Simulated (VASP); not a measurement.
# InP (F-43m) in VASP: vibrations by perturbation theory with LDA

Aim: the vibrations by perturbation theory of InP with LDA.

Program: VASP 6.6.1. These are calculated values, not measurements. Logs are shortened: lines on timing, memory, paths and dates and some standing lists are left out, and cuts for length are marked.

### Step 1. The cell of the first run

It takes space group F-43m (No. 216, cubic). The conventional cell has a = 5.791 Å, b = 5.791 Å, c = 5.791 Å, α = 90.00°, β = 90.00°, γ = 90.00°. Within 3.3 Å of In (site symmetry -43m) lie 4 P at 2.51 Å. P (site symmetry -43m) has 4 In at 2.51 Å within 3.3 Å.

### Step 2. Vibrations by perturbation theory, LDA

INCAR reads:

```
SYSTEM = InP
ALGO = Normal ; EDIFF = 1E-8
ENCUT = 500 ; GGA = CA
GGA_COMPAT = .FALSE. ; IBRION = 8
ISIF = 2 ; ISMEAR = 0
LASPH = .TRUE. ; LCHARG = .FALSE.
LREAL = .FALSE. ; LWAVE = .FALSE.
NELM = 120 ; NSW = 1
PREC = Accurate ; SIGMA = 0.01
```

KPOINTS reads:

```
k-points
0
G
  10 10 10
  0 0 0
```

POSCAR reads:

```
InP
1.0
    0.0000000000      2.8953329753      2.8953329753
    2.8953329753      0.0000000000      2.8953329753
    2.8953329753      2.8953329753      0.0000000000
In P
1 1
Direct
    0.0000000000      0.0000000000      0.0000000000
    0.2500000000      0.2500000000      0.2500000000
```

Potentials or basis: VASP PAW LDA potentials, release 64 (In_d, P).

On the command line:

```
$ cat potpaw_LDA.64/In_d/POTCAR potpaw_LDA.64/P/POTCAR > POTCAR
$ mpirun -np 1 vasp_std > vasp.out
```

OUTCAR:

```text
SYSTEM = InP
   EDIFF = 1E-8
   ENCUT = 500
   GGA = CA
   IBRION = 8
   ISIF = 2
   ISMEAR = 0
   LASPH = .TRUE.
   LREAL = .FALSE.
   NELM = 120
   NSW = 1
   PREC = Accurate

 ion  position               nearest neighbor table
   1  0.000  0.000  0.000-   2 2.51   2 2.51   2 2.51   2 2.51
   2  0.250  0.250  0.250-   1 2.51   1 2.51   1 2.51   1 2.51

  LATTYP: Found a face centered cubic cell.
 ALAT       =     5.7906659506

  Lattice vectors:

 A1 = (   0.0000000000,   2.8953329753,   2.8953329753)
 A2 = (   2.8953329753,   0.0000000000,   2.8953329753)
 A3 = (   2.8953329753,   2.8953329753,   0.0000000000)

Analysis of symmetry for initial positions (statically):
=====================================================================
 Subroutine PRICEL returns:
 Original cell was already a primitive cell.

 Routine SETGRP: Setting up the symmetry group for a
 face centered cubic supercell.

 Subroutine GETGRP returns: Found 24 space group operations
 (whereof 24 operations were pure point group operations)
 out of a pool of 48 trial point group operations.

The static configuration has the point symmetry T_d .

Analysis of symmetry for dynamics (positions and initial velocities):
=====================================================================
 Subroutine PRICEL returns:
 Original cell was already a primitive cell.

 Routine SETGRP: Setting up the symmetry group for a
 face centered cubic supercell.

 Subroutine GETGRP returns: Found 24 space group operations
 (whereof 24 operations were pure point group operations)
 out of a pool of 48 trial point group operations.

The dynamic configuration has the point symmetry T_d .

 Subroutine INISYM returns: Found 24 space group operations
 (whereof 24 operations are pure point group operations),
 and found     1 'primitive' translations

----------------------------------------------------------------------------------------

                                     Primitive cell

  volume of cell :      48.5429

  direct lattice vectors                    reciprocal lattice vectors
     0.000000000  2.895332975  2.895332975    -0.172691709  0.172691709  0.172691709
     2.895332975  0.000000000  2.895332975     0.172691709 -0.172691709  0.172691709
     2.895332975  2.895332975  0.000000000     0.172691709  0.172691709 -0.172691709

  length of vectors
     4.094619161  4.094619161  4.094619161     0.299110814  0.299110814  0.299110814

  position of ions in fractional coordinates (direct lattice)
     0.000000000  0.000000000  0.000000000
     0.250000000  0.250000000  0.250000000

  ion indices of the primitive-cell ions
   primitive index   ion index
                 1           1
                 2           2

----------------------------------------------------------------------------------------

 KPOINTS: k-points

Automatic generation of k-mesh.
 Grid dimensions read from file:
 generate k-points for:   10   10   10

 Generating k-lattice:

  Cartesian coordinates                     Fractional coordinates (reciprocal lattice)
    -0.017269171  0.017269171  0.017269171     0.100000000  0.000000000  0.000000000
     0.017269171 -0.017269171  0.017269171     0.000000000  0.100000000  0.000000000
     0.017269171  0.017269171 -0.017269171     0.000000000  0.000000000  0.100000000

  Length of vectors
     0.029911081  0.029911081  0.029911081

  Shift w.r.t. Gamma in fractional coordinates (k-lattice)
     0.000000000  0.000000000  0.000000000

 Subroutine IBZKPT returns following result:
 ===========================================

 Found     47 irreducible k-points:

 Following reciprocal coordinates:
            Coordinates               Weight
  0.000000  0.000000  0.000000      1.000000
  0.100000  0.000000  0.000000      8.000000
  0.200000  0.000000  0.000000      8.000000
  0.300000  0.000000  0.000000      8.000000
  0.400000  0.000000  0.000000      8.000000
  0.500000  0.000000  0.000000      4.000000
[... 16 lines left out ...]
  0.300000  0.300000  0.000000      6.000000
  0.400000  0.300000  0.000000     24.000000
 [... further k-points ...]
   k-points           NKPTS =     47   k-points in BZ     NKDIM =     47   number of bands    NBANDS=     13
   number of dos      NEDOS =    301   number of ions     NIONS =      2
   total plane-waves  NPLWV =  27000
[... 17 lines left out ...]
   EDIFFG = 0.1E-06   stopping-criterion for IOM
   NSW    =      1    number of steps for IOM
   IBRION =      8    ionic relax: 0-MD 1-quasi-New 2-CG
   NFREE  =      0    steps in history (QN), initial steepest desc. (CG)
   ISIF   =      2    stress and relaxation
   ISYM   =      2    0-nonsym 1-usesym 2-fastsym
   POTIM  = 0.5000    time-step for ionic-motion
   TEBEG  =    0.0;   TEEND  =   0.0 temperature during run
   PSTRESS=    0.0 pullay stress
   NELECT =      18.0000    total number of electrons
   NUPDOWN=      -1.0000    fix difference up-down
   EMIN   =  10.00;   EMAX   =-10.00  energy-range for DOS
   EFERMI =   0.00;   METHOD = LEGACY
   ISMEAR =     0;   SIGMA  =   0.01  broadening in eV -4-tet -1-fermi 0-gaus
   EFERMI_NEDOS =   21; number of points for ismear=-14 and -15
   IALGO  =     38    algorithm
   IMIX   =      4    mixing-type and parameters
     AMIX     =   0.40;   BMIX     =  1.00
     AMIX_MAG =   1.60;   BMIX_MAG =  1.00
  volume/ion in A,a.u.               =      24.27       163.79
  Fermi-wavevector in a.u.,A,eV,Ry     =   1.176135  2.222573 18.820849  1.383293
  Thomas-Fermi vector in A             =   2.312504
   LORBIT       =      0    0 simple, 1 ext, 2 COOP (PROOUT), +10 PAW based schemes
   GGA     = CA    functional components
   LHFCALC =     F    Hartree Fock is set to
   AEXX    =    0.0000 exact exchange contribution
   IVDW    =     0    specifies the selected vdW correction
   LEPSILON=     F    determine dielectric tensor
   LRPA    =     F    only Hartree local field effects (RPA)
 non-spin polarized calculation
 Gauss-broadening in eV      SIGMA  =   0.01
  energy-cutoff  :      500.00
  volume of cell :       48.54
 maximum number of plane-waves:      1251
 NGX is ok and might be reduce to    30

--------------------------------------- Ionic step        1  -------------------------------------------

 number of electron      18.0000008 magnetization

 Free energy of the ion-electron system (eV)
  ---------------------------------------------------
  ext. energy  EPLUGINS =         0.00000000
  ---------------------------------------------------
  free energy    TOTEN  =        -9.66978094 eV

  energy without entropy =       -9.66978094  energy(sigma->0) =       -9.66978094

 E-fermi :   5.5007     XC(G=0):  -9.7679

 val. band max:        5.4170000513   @ k =   0.0000   0.0000   0.0000
 cond. band min:       6.1240142649   @ k =   0.0000   0.0000   0.0000
 fundamental gap:      0.7070142136
 Fermi energy:         5.5006730952

 k-point     1 :       0.0000    0.0000    0.0000
  band No.  band energies     occupation
      1      -8.8513      2.00000
      2      -8.8513      2.00000
      3      -8.8513      2.00000
      4      -8.6773      2.00000
      5      -8.6773      2.00000
      6      -6.3841      2.00000
      7       5.4170      2.00000
      8       5.4170      2.00000
      9       5.4170      2.00000
     10       6.1240      0.00000
     11       9.3776      0.00000
     12       9.3776      0.00000
     13       9.3776      0.00000
[... 354 lines left out ...]
  band No.  band energies     occupation
      1      -9.0203      2.00000
      2      -8.7639      2.00000
      3      -8.7598      2.00000
      4      -8.7196      2.00000
      5      -8.6466      2.00000
      6      -4.5883      2.00000
      7       0.5063      2.00000
      8       3.0644      2.00000
      9       3.3543      2.00000
     10       7.4793      0.00000
     11       8.3591      0.00000
     12      12.2504      0.00000
     13      12.9266      0.00000

 [... further k-points ...]

------------------------ aborting loop because EDIFF is reached ----------------------------------------

  FORCE on cell =-STRESS in cart. coord.  units (eV):
  Direction    XX          YY          ZZ          XY          YZ          ZX
  --------------------------------------------------------------------------------------
  -------------------------------------------------------------------------------------
  Total        0.4323221      0.4323221      0.4323221      0.0000000     -0.0000000     -0.0000000
  in kB       14.2689639     14.2689639     14.2689639      0.0000000     -0.0000000     -0.0000000
  external PRESSURE =      14.2689639 kB  Pullay stress =       0.0000000 kB

 VOLUME and BASIS-vectors are now :
 -----------------------------------------------------------------------------
  energy-cutoff  :      500.00
  volume of cell :       48.54
      direct lattice vectors                 reciprocal lattice vectors
     0.000000000  2.895332975  2.895332975    -0.172691709  0.172691709  0.172691709
     2.895332975  0.000000000  2.895332975     0.172691709 -0.172691709  0.172691709
     2.895332975  2.895332975  0.000000000     0.172691709  0.172691709 -0.172691709

 POSITION                                       TOTAL-FORCE (eV/Angst)
 -----------------------------------------------------------------------------------
      0.00000      0.00000      0.00000        -0.000000     -0.000000     -0.000000
      1.44767      1.44767      1.44767         0.000000      0.000000      0.000000
 -----------------------------------------------------------------------------------
    total drift:                               -0.000000     -0.000000     -0.000000

  FREE ENERGIE OF THE ION-ELECTRON SYSTEM (eV)
  ---------------------------------------------------
  free  energy   TOTEN  =        -9.6697809400 eV

  energy  without entropy=       -9.6697809400  energy(sigma->0) =       -9.66978094

[... ionic steps 2 to 3 ...]

--------------------------------------- Ionic step        4  -------------------------------------------

------------------------ aborting loop because EDIFF is reached ----------------------------------------

[... ionic steps 5 to 6 ...]

--------------------------------------- Ionic step        7  -------------------------------------------

 Free energy of the ion-electron system (eV)
  ---------------------------------------------------
  ---------------------------------------------------
  free energy    TOTEN  =        -0.04917668 eV

  energy without entropy =       -0.04917668

------------------------ aborting loop because EDIFF is reached ----------------------------------------

 INTERNAL STRAIN TENSOR  FOR ION    2  DIRECTION 1   (eV/Angst):
 -----------------------------------------------------------------------------
     0.00576  0.00000  0.00000
     0.00000 -0.00170 -8.86249
     0.00000 -8.86249 -0.00170

 INTERNAL STRAIN TENSOR FOR ION    2 for displacements in x,y,z  (eV/Angst):
          X           Y           Z          XY          YZ          ZX
  --------------------------------------------------------------------------------
  x     0.00000    -0.00000    -0.00000     0.00000    -8.86249     0.00000
  y    -0.00000    -0.00000    -0.00000     0.00000     0.00000    -8.86249
  z    -0.00000    -0.00000     0.00000    -8.86249     0.00000     0.00000

 SECOND DERIVATIVES (NOT SYMMETRIZED)
 ------------------------------------
               1X          1Y          1Z          2X          2Y          2Z
  1X    -8.663699    0.000000    0.000000    8.663699    0.000000    0.000000
  1Y     0.000000   -8.663699    0.000000    0.000000    8.663699    0.000000
  1Z     0.000000    0.000000   -8.663699    0.000000    0.000000    8.663699
  2X     8.645793    0.000000    0.000000   -8.645793   -0.000000   -0.000000
  2Y     0.000000    8.645793    0.000000   -0.000000   -8.645793   -0.000000
  2Z     0.000000    0.000000    8.645793   -0.000000   -0.000000   -8.645793

 Eigenvectors and eigenvalues of the dynamical matrix
 ----------------------------------------------------

   1 f  =    9.309173 THz    58.491262 2PiTHz  310.520603 cm-1    38.499631 meV
             X         Y         Z           dx          dy          dz
      0.000000  0.000000  0.000000     0.461299   -0.000000   -0.000000
      1.447666  1.447666  1.447666    -0.887245    0.000000    0.000000
[... 21 lines left out ...]
   6 f/i=    0.003941 THz     0.024765 2PiTHz    0.131471 cm-1     0.016300 meV
             X         Y         Z           dx          dy          dz
      0.000000  0.000000  0.000000     0.412953    0.785285   -0.000000
      1.447666  1.447666  1.447666     0.214704    0.408288    0.000000

--------------------------------------------------------------------------------------------------------

 ELASTIC MODULI CONTR FROM IONIC RELAXATION (kBar)
 Direction    XX          YY          ZZ          XY          YZ          ZX
 --------------------------------------------------------------------------------
 XX          -0.0000      0.0000      0.0000     -0.0000      0.0000      0.0000
 YY           0.0000     -0.0000      0.0000     -0.0000     -0.0000     -0.0000
 ZZ           0.0000      0.0000     -0.0000      0.0000     -0.0000      0.0000
 XY          -0.0000     -0.0000      0.0000   -294.6833     -0.0000     -0.0000
 YZ           0.0000     -0.0000     -0.0000     -0.0000   -294.6833      0.0000
 ZX           0.0000     -0.0000      0.0000     -0.0000      0.0000   -294.6833
 --------------------------------------------------------------------------------
```

Wall time 4.7 min (1 thread of Intel Xeon (Emerald Rapids), shared host); peak memory 0.36 GiB.

What came out:

```yaml
Highest_phonon_frequency_at_Γ_LO-TO_splitting_left_out: 311 cm⁻¹
```

Phonon frequencies in cm⁻¹ (negative: imaginary):
| q point | frequencies |
| --- | --- |
| (0.000, 0.000, 0.000) | 0 0 0 311 311 311 |

Caveat: the cell stands under pressure or tension, which shifts response properties; spin-orbit coupling is left out, which moves the levels of the heavy elements.
